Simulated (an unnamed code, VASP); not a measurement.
**One calculation of Be16C, two programs**

```
Be C
1.0
    -2.29000   -3.96640    0.00000
     3.43500   -1.98320    0.00000
     0.00000    0.00000    7.17686
Be C
16 1
Direct
  0.74998 0.49474 0.98197
  0.48022 0.32307 0.25738
  0.74978 0.49907 0.50595
  0.49359 0.33905 0.74337
  0.47873 0.00931 0.99108
  0.24983 0.80246 0.25687
  0.49340 0.99435 0.50621
  0.24975 0.83584 0.74331
  0.24981 0.53034 0.99165
  0.01911 0.32279 0.25721
  0.24977 0.49717 0.50543
  0.00608 0.33895 0.74337
  0.02051 0.00969 0.99127
  0.74997 0.83868 0.26900
  0.00627 0.99445 0.50620
  0.74978 0.83386 0.74362
  0.74944 0.16440 0.12408
```

Alike in both runs: functional PBEsol; k mesh 5 × 6 × 4; occupations gaussian, width 0.15 eV; no spin polarisation.

The unnamed code relaxed the structure, and its values are those at the end. VASP's run is a single point on that final structure, the one shown.

```csv
,VASP,unnamed code
version,VASP 6.6.1,unnamed code
potentials or method,"VASP PAW PBE potentials, release 64 (Be, C)","scalar-relativistic, plane waves, PAW"
plane-wave cutoff (eV),520,420
valence electrons in the cell,36,36
```

```csv
,VASP,unnamed code,unnamed code less VASP
rms of the force components (eV/Å),0.009,0.009,+0.0006
```

VASP's potentials were made for PBE, not for PBEsol. The functional is the same, so the differences come from potentials, cutoffs and numerics.

How long it took:

- unnamed code: 29 s of wall time on 2 threads of an AMD EPYC 9R14 (Zen 4), started by `dft run input.yaml --threads 2 --pin off --max-ram 5120MiB --backend cpu --events-out ev --progress --plain --runs-dir out`.

Each run was timed once on a host shared with other jobs, which can slow it. The unnamed code's time covers its whole relaxation, of 5 steps. The unnamed code was a development build.
